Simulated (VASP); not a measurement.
# Lu (Fd-3m) in VASP: a series of runs, part 2 of 2

VASP 6.6.1. The steps go on from the part before.

**3. Electric field gradients, PBE (49.12 Å³/atom)**

This run uses another cell than the first one, of 49.12 Å³/atom.

INCAR reads:

```
ALGO = Normal
EDIFF = 1E-8
ENCUT = 520
GGA = PE
ISIF = 2
ISMEAR = -1
LASPH = True
LCHARG = False
LEFG = True
LREAL = False
LWAVE = False
NBANDS = 32
NELM = 60
PREC = Accurate
SIGMA = 0.03
```

KPOINTS reads:

```
k-points
0
Gamma
  11 11 11
```

POSCAR reads:

```
Lu
1.0
    0.0000000000      3.6622476364      3.6622476364
    3.6622476364      0.0000000000      3.6622476364
    3.6622476364      3.6622476364      0.0000000000
Lu
2
Direct
    0.0000000000      0.0000000000      0.0000000000
    0.2500000000      0.2500000000      0.2500000000
```

Potentials or basis: VASP PAW PBE potentials, release 64 (Lu).

The run is started by

```bash
> cat potpaw_PBE.64/Lu/POTCAR > POTCAR
> mpirun -np 1 vasp_std > vasp.out
```

OUTCAR:

```text
EDIFF = 1E-8
   ENCUT = 520
   GGA = PE
   ISIF = 2
   ISMEAR = -1
   LASPH = True
   LREAL = False
   NELM = 60
   PREC = Accurate

 ion  position               nearest neighbor table
   1  0.000  0.000  0.000-   2 3.17   2 3.17   2 3.17   2 3.17
   2  0.250  0.250  0.250-   1 3.17   1 3.17   1 3.17   1 3.17

  LATTYP: Found a face centered cubic cell.
 ALAT       =     7.3244952728

  Lattice vectors:

 A1 = (   0.0000000000,   3.6622476364,   3.6622476364)
 A2 = (   3.6622476364,   0.0000000000,   3.6622476364)
 A3 = (   3.6622476364,   3.6622476364,   0.0000000000)

Analysis of symmetry for initial positions (statically):
=====================================================================
 Subroutine PRICEL returns:
 Original cell was already a primitive cell.

 Routine SETGRP: Setting up the symmetry group for a
 face centered cubic supercell.

 Subroutine GETGRP returns: Found 48 space group operations
 (whereof 24 operations were pure point group operations)
 out of a pool of 48 trial point group operations.

The static configuration has the point symmetry T_d .
 The point group associated with its full space group is O_h .

Analysis of symmetry for dynamics (positions and initial velocities):
=====================================================================
 Subroutine PRICEL returns:
 Original cell was already a primitive cell.

 Routine SETGRP: Setting up the symmetry group for a
 face centered cubic supercell.

 Subroutine GETGRP returns: Found 48 space group operations
 (whereof 24 operations were pure point group operations)
 out of a pool of 48 trial point group operations.

The dynamic configuration has the point symmetry T_d .
[... 155 lines left out ...]
  band No.  band energies     occupation
      1     -57.1381      2.00000
      2     -57.0789      2.00000
      3     -27.8907      2.00000
      4     -27.8907      2.00000
      5     -27.8907      2.00000
      6     -27.5979      2.00000
[... 829 lines left out ...]
     31       2.1663      0.00000
     32       4.1881      0.00000

 [... further k-points ...]

------------------------ aborting loop because EDIFF is reached ----------------------------------------

  FORCE on cell =-STRESS in cart. coord.  units (eV):
  Direction    XX          YY          ZZ          XY          YZ          ZX
  --------------------------------------------------------------------------------------
  -------------------------------------------------------------------------------------
  Total        0.2074498      0.2074498      0.2074498      0.0000000      0.0000000      0.0000000
  in kB        3.3833778      3.3833778      3.3833778      0.0000000      0.0000000      0.0000000
  external PRESSURE =       3.3833778 kB  Pullay stress =       0.0000000 kB

 VOLUME and BASIS-vectors are now :
 -----------------------------------------------------------------------------
  energy-cutoff  :      520.00
  volume of cell :       98.24
      direct lattice vectors                 reciprocal lattice vectors
     0.000000000  3.662247636  3.662247636    -0.136528179  0.136528179  0.136528179
     3.662247636  0.000000000  3.662247636     0.136528179 -0.136528179  0.136528179
     3.662247636  3.662247636  0.000000000     0.136528179  0.136528179 -0.136528179

 POSITION                                       TOTAL-FORCE (eV/Angst)
 -----------------------------------------------------------------------------------
      0.00000      0.00000      0.00000         0.000000      0.000000      0.000000
      1.83112      1.83112      1.83112         0.000000     -0.000000     -0.000000
 -----------------------------------------------------------------------------------
    total drift:                               -0.000000      0.000000      0.000000

  FREE ENERGIE OF THE ION-ELECTRON SYSTEM (eV)
  ---------------------------------------------------
  free  energy   TOTEN  =        -5.0502925190 eV

  energy  without entropy=       -5.0354720212  energy(sigma->0) =       -5.04288227

 Electric field gradients (V/A^2)
---------------------------------------------------------------------
 ion       V_xx      V_yy      V_zz      V_xy      V_xz      V_yz
---------------------------------------------------------------------
   1      -0.000     0.000     0.000    -0.001    -0.001    -0.001
   2      -0.000    -0.000     0.000    -0.001    -0.001    -0.001
---------------------------------------------------------------------

 Electric field gradients after diagonalization (V/A^2)
 (convention: |V_zz| > |V_xx| > |V_yy|)
----------------------------------------------------------------------
 ion       V_xx      V_yy      V_zz     asymmetry (V_yy - V_xx)/ V_zz
----------------------------------------------------------------------
   1       0.001     0.001    -0.003       0.000
   2       0.001     0.001    -0.003       0.000
----------------------------------------------------------------------

           NMR quadrupolar parameters

 Cq : quadrupolar parameter    Cq=e*Q*V_zz/h
 eta: asymmetry parameters     (V_yy - V_xx)/ V_zz
 Q  : nuclear electric quadrupole moment in mb (millibarn)
----------------------------------------------------------------------
 ion       Cq(MHz)       eta       Q (mb)
----------------------------------------------------------------------
   1      -0.000       0.000       1.000
   2      -0.000       0.000       1.000
----------------------------------------------------------------------
```

Run time: 4 min. Hardware: 1 thread of Intel Xeon Platinum 8259CL at 2.50GHz (Skylake/Cascade Lake), shared host; peak memory 0.33 GiB.

Results:

```
Free energy                             : -5.0503 eV
Pressure                                : 0.3 GPa
Band gap on the k mesh                  : zero (bands 25 and 26 overlap by 1.12 eV)
Largest electric field gradient by atom : under 0.05 V/Å² on every atom
```

Caveat: spin-orbit coupling is left out, which moves the levels of the heavy elements.

**4. Electric field gradients, PBE**

This run uses another cell than the first one, of 50.38 Å³/atom.

INCAR reads:

```
  PREC = Accurate
  ENCUT = 520
  EDIFF = 1E-8
  ISMEAR = -1
  SIGMA = 0.03
  LREAL = F
  LASPH = T
  NELM = 80
  ALGO = Normal
  ISIF = 2
  LWAVE = F
  LCHARG = F
  GGA = PE
  LEFG = T
  NBANDS = 32
```

KPOINTS reads:

```
Automatic mesh
0
Gamma
  11 11 11
```

POSCAR reads:

```
Lu
1.0
    0.0000000000      3.6932851132      3.6932851132
    3.6932851132      0.0000000000      3.6932851132
    3.6932851132      3.6932851132      0.0000000000
Lu
2
Direct
    0.0000000000      0.0000000000      0.0000000000
    0.2500000000      0.2500000000      0.2500000000
```

Potentials or basis: VASP PAW PBE potentials, release 64 (Lu).

The run is started by

```bash
> cat potpaw_PBE.64/Lu/POTCAR > POTCAR
> mpirun -np 1 vasp_std > vasp.out
```

OUTCAR:

```text
PREC = Accurate
   ENCUT = 520
   EDIFF = 1E-8
   ISMEAR = -1
   LREAL = F
   LASPH = T
   NELM = 80
   ISIF = 2
   GGA = PE

 ion  position               nearest neighbor table
   1  0.000  0.000  0.000-   2 3.20   2 3.20   2 3.20   2 3.20
   2  0.250  0.250  0.250-   1 3.20   1 3.20   1 3.20   1 3.20

  LATTYP: Found a face centered cubic cell.
 ALAT       =     7.3865702264

  Lattice vectors:

 A1 = (   0.0000000000,   3.6932851132,   3.6932851132)
 A2 = (   3.6932851132,   0.0000000000,   3.6932851132)
 A3 = (   3.6932851132,   3.6932851132,   0.0000000000)

Analysis of symmetry for initial positions (statically):
=====================================================================
 Subroutine PRICEL returns:
 Original cell was already a primitive cell.

 Routine SETGRP: Setting up the symmetry group for a
 face centered cubic supercell.

[... 1028 lines left out ...]
  energy-cutoff  :      520.00
  volume of cell :      100.76
      direct lattice vectors                 reciprocal lattice vectors
     0.000000000  3.693285113  3.693285113    -0.135380829  0.135380829  0.135380829
     3.693285113  0.000000000  3.693285113     0.135380829 -0.135380829  0.135380829
     3.693285113  3.693285113  0.000000000     0.135380829  0.135380829 -0.135380829

 POSITION                                       TOTAL-FORCE (eV/Angst)
 -----------------------------------------------------------------------------------
      0.00000      0.00000      0.00000        -0.000000      0.000000     -0.000000
      1.84664      1.84664      1.84664         0.000000     -0.000000      0.000000
 -----------------------------------------------------------------------------------
    total drift:                               -0.000000     -0.000000      0.000000

  FREE ENERGIE OF THE ION-ELECTRON SYSTEM (eV)
  ---------------------------------------------------
  free  energy   TOTEN  =        -5.0536540026 eV

  energy  without entropy=       -5.0382289632  energy(sigma->0) =       -5.04594148

 Electric field gradients (V/A^2)
---------------------------------------------------------------------
 ion       V_xx      V_yy      V_zz      V_xy      V_xz      V_yz
---------------------------------------------------------------------
   1      -0.000    -0.000     0.000    -0.003    -0.003    -0.003
   2      -0.000    -0.000     0.000    -0.003    -0.003    -0.003
---------------------------------------------------------------------

 Electric field gradients after diagonalization (V/A^2)
 (convention: |V_zz| > |V_xx| > |V_yy|)
----------------------------------------------------------------------
 ion       V_xx      V_yy      V_zz     asymmetry (V_yy - V_xx)/ V_zz
----------------------------------------------------------------------
   1       0.003     0.003    -0.005       0.000
   2       0.003     0.003    -0.005       0.000
----------------------------------------------------------------------

           NMR quadrupolar parameters

 Cq : quadrupolar parameter    Cq=e*Q*V_zz/h
 eta: asymmetry parameters     (V_yy - V_xx)/ V_zz
 Q  : nuclear electric quadrupole moment in mb (millibarn)
----------------------------------------------------------------------
 ion       Cq(MHz)       eta       Q (mb)
----------------------------------------------------------------------
   1      -0.000       0.000       1.000
   2      -0.000       0.000       1.000
----------------------------------------------------------------------
```

Wall time 3.8 min (1 thread of Intel Xeon Platinum 8259CL at 2.50GHz (Skylake/Cascade Lake), shared host); peak memory 0.34 GiB.

What came out:

- Free energy: -5.0537 eV
- Pressure: 0.0 GPa
- Band gap on the k mesh: zero (bands 25 and 26 overlap by 1.06 eV)
- Largest electric field gradient by atom: under 0.05 V/Å² on every atom

Caveat: spin-orbit coupling is left out, which moves the levels of the heavy elements.

**5. Electric field gradients, PBE**

This run uses another cell than the first one, of 50.38 Å³/atom.

INCAR reads:

```
SYSTEM = Lu
ALGO = Normal
EDIFF = 1E-8
ENCUT = 520
GGA = PE
ISIF = 2
ISMEAR = -1
LASPH = .True.
LCHARG = .False.
LEFG = .True.
LREAL = .False.
LWAVE = .False.
NBANDS = 32
NELM = 80
PREC = Accurate
SIGMA = 0.03
```

KPOINTS reads:

```
k-points
0
Gamma
  11 11 11
  0 0 0
```

POSCAR is that of step 4.

Potentials or basis: VASP PAW PBE potentials, release 64 (Lu).

The run is started by

```bash
> cat potpaw_PBE.64/Lu/POTCAR > POTCAR
> mpirun -np 1 vasp_std > vasp.out
```

OUTCAR:

```text
SYSTEM = Lu
   EDIFF = 1E-8
   ENCUT = 520
   GGA = PE
   ISIF = 2
   ISMEAR = -1
   LASPH = .True.
   LREAL = .False.
   NELM = 80
   PREC = Accurate

 ion  position               nearest neighbor table
   1  0.000  0.000  0.000-   2 3.20   2 3.20   2 3.20   2 3.20
   2  0.250  0.250  0.250-   1 3.20   1 3.20   1 3.20   1 3.20

  LATTYP: Found a face centered cubic cell.
 ALAT       =     7.3865702264

  Lattice vectors:

 A1 = (   0.0000000000,   3.6932851132,   3.6932851132)
 A2 = (   3.6932851132,   0.0000000000,   3.6932851132)
 A3 = (   3.6932851132,   3.6932851132,   0.0000000000)

Analysis of symmetry for initial positions (statically):
=====================================================================
 Subroutine PRICEL returns:
 Original cell was already a primitive cell.

 Routine SETGRP: Setting up the symmetry group for a
 face centered cubic supercell.

 Subroutine GETGRP returns: Found 48 space group operations
[... 1028 lines left out ...]
  volume of cell :      100.76
      direct lattice vectors                 reciprocal lattice vectors
     0.000000000  3.693285113  3.693285113    -0.135380829  0.135380829  0.135380829
     3.693285113  0.000000000  3.693285113     0.135380829 -0.135380829  0.135380829
     3.693285113  3.693285113  0.000000000     0.135380829  0.135380829 -0.135380829

 POSITION                                       TOTAL-FORCE (eV/Angst)
 -----------------------------------------------------------------------------------
      0.00000      0.00000      0.00000        -0.000000      0.000000     -0.000000
      1.84664      1.84664      1.84664         0.000000     -0.000000      0.000000
 -----------------------------------------------------------------------------------
    total drift:                               -0.000000     -0.000000      0.000000

  FREE ENERGIE OF THE ION-ELECTRON SYSTEM (eV)
  ---------------------------------------------------
  free  energy   TOTEN  =        -5.0536540026 eV

  energy  without entropy=       -5.0382289632  energy(sigma->0) =       -5.04594148

 Electric field gradients (V/A^2)
---------------------------------------------------------------------
 ion       V_xx      V_yy      V_zz      V_xy      V_xz      V_yz
---------------------------------------------------------------------
   1      -0.000    -0.000     0.000    -0.003    -0.003    -0.003
   2      -0.000    -0.000     0.000    -0.003    -0.003    -0.003
---------------------------------------------------------------------

 Electric field gradients after diagonalization (V/A^2)
 (convention: |V_zz| > |V_xx| > |V_yy|)
----------------------------------------------------------------------
 ion       V_xx      V_yy      V_zz     asymmetry (V_yy - V_xx)/ V_zz
----------------------------------------------------------------------
   1       0.003     0.003    -0.005       0.000
   2       0.003     0.003    -0.005       0.000
----------------------------------------------------------------------

           NMR quadrupolar parameters

 Cq : quadrupolar parameter    Cq=e*Q*V_zz/h
 eta: asymmetry parameters     (V_yy - V_xx)/ V_zz
 Q  : nuclear electric quadrupole moment in mb (millibarn)
----------------------------------------------------------------------
 ion       Cq(MHz)       eta       Q (mb)
----------------------------------------------------------------------
   1      -0.000       0.000       1.000
   2      -0.000       0.000       1.000
----------------------------------------------------------------------
```

OSZICAR:

```text
N       E                     dE             d eps       ncg     rms          rms(c)
DAV:   1     0.335094290218E+03    0.33509E+03   -0.19656E+04  4976   0.502E+03
DAV:   2     0.338354602236E+02   -0.30126E+03   -0.29073E+03  4080   0.636E+02
DAV:   3    -0.490452394775E+00   -0.34326E+02   -0.33572E+02  4624   0.139E+02
DAV:   4    -0.500302085332E+01   -0.45126E+01   -0.44055E+01  5808   0.330E+01
DAV:   5    -0.513438230318E+01   -0.13136E+00   -0.13114E+00  5240   0.561E+00    0.276E+00
DAV:   6    -0.506262880005E+01    0.71754E-01   -0.30334E-01  5904   0.475E+00    0.115E+00
DAV:   7    -0.505147018007E+01    0.11159E-01   -0.64111E-02  5776   0.108E+00    0.275E-01
DAV:   8    -0.505279570933E+01   -0.13255E-02   -0.72116E-03  5416   0.705E-01    0.144E-01
DAV:   9    -0.505364649693E+01   -0.85079E-03   -0.15549E-03  4752   0.202E-01    0.173E-02
DAV:  10    -0.505366006796E+01   -0.13571E-04   -0.24733E-04  5304   0.728E-02    0.266E-02
DAV:  11    -0.505365482769E+01    0.52403E-05   -0.74276E-05  4992   0.437E-02    0.161E-02
DAV:  12    -0.505365399201E+01    0.83568E-06   -0.12226E-05  5208   0.264E-02    0.116E-03
DAV:  13    -0.505365399953E+01   -0.75197E-08   -0.48961E-07  5696   0.357E-03    0.103E-03
DAV:  14    -0.505365402341E+01   -0.23883E-07   -0.51790E-08  3960   0.157E-03    0.869E-04
DAV:  15    -0.505365407666E+01   -0.53245E-07   -0.91223E-09  3080   0.632E-04    0.795E-04
DAV:  16    -0.505365401492E+01    0.61733E-07   -0.11274E-08  3336   0.622E-04    0.104E-04
DAV:  17    -0.505365400262E+01    0.12304E-07   -0.15775E-09  2512   0.297E-04    0.171E-05
DAV:  18    -0.505365400255E+01    0.67303E-10   -0.68054E-10  2360   0.176E-04
   1 F= -.50536540E+01 E0= -.50459415E+01  d E =-.154250E-01
```

stdout:

```text
POSCAR found type information on POSCAR Lu
 POSCAR found :  1 types and       2 ions
 scaLAPACK will be used
 LDA part: xc-table for (Slater+PW92), standard interpolation
 POSCAR, INCAR and KPOINTS ok, starting setup
 FFT: planning ... GRIDC
 FFT: planning ... GRID_SOFT
 FFT: planning ... GRID
 WAVECAR not read
 entering main loop
ion   1

ion   2
```

It took 3.7 min on 1 thread of Intel Xeon Platinum 8259CL at 2.50GHz (Skylake/Cascade Lake), shared host; peak memory 0.33 GiB.

Results:

```yaml
Free_energy: -5.0537 eV
Pressure: 0.0 GPa
Band_gap_on_the_k_mesh: zero (bands 25 and 26 overlap by 1.06 eV)
Largest_electric_field_gradient_by_atom: under 0.05 V/Å² on every atom
```

Caveat: spin-orbit coupling is left out, which moves the levels of the heavy elements.

**6. The runs side by side**

```tsv
cell	gap on the mesh (eV)	pressure (GPa)
a = 5.135 Å, angles 60.0°, 2 atoms	none	0.7
a = 5.179 Å, angles 60.0°, 2 atoms	none	0.3
a = 5.223 Å, angles 60.0°, 2 atoms	none	0.0
```

Alike in all rows: task electric field gradients; level PBE; potentials or basis VASP PAW PBE potentials, release 64 (Lu); no spin polarisation; k mesh 11 × 11 × 11; cutoff (eV) 520; smearing fermi-dirac 0.03 eV.

Caveats: spin-orbit coupling is left out, which moves the levels of the heavy elements.

Total energies depend on the potentials used, so only differences within one code and one set of settings carry meaning.
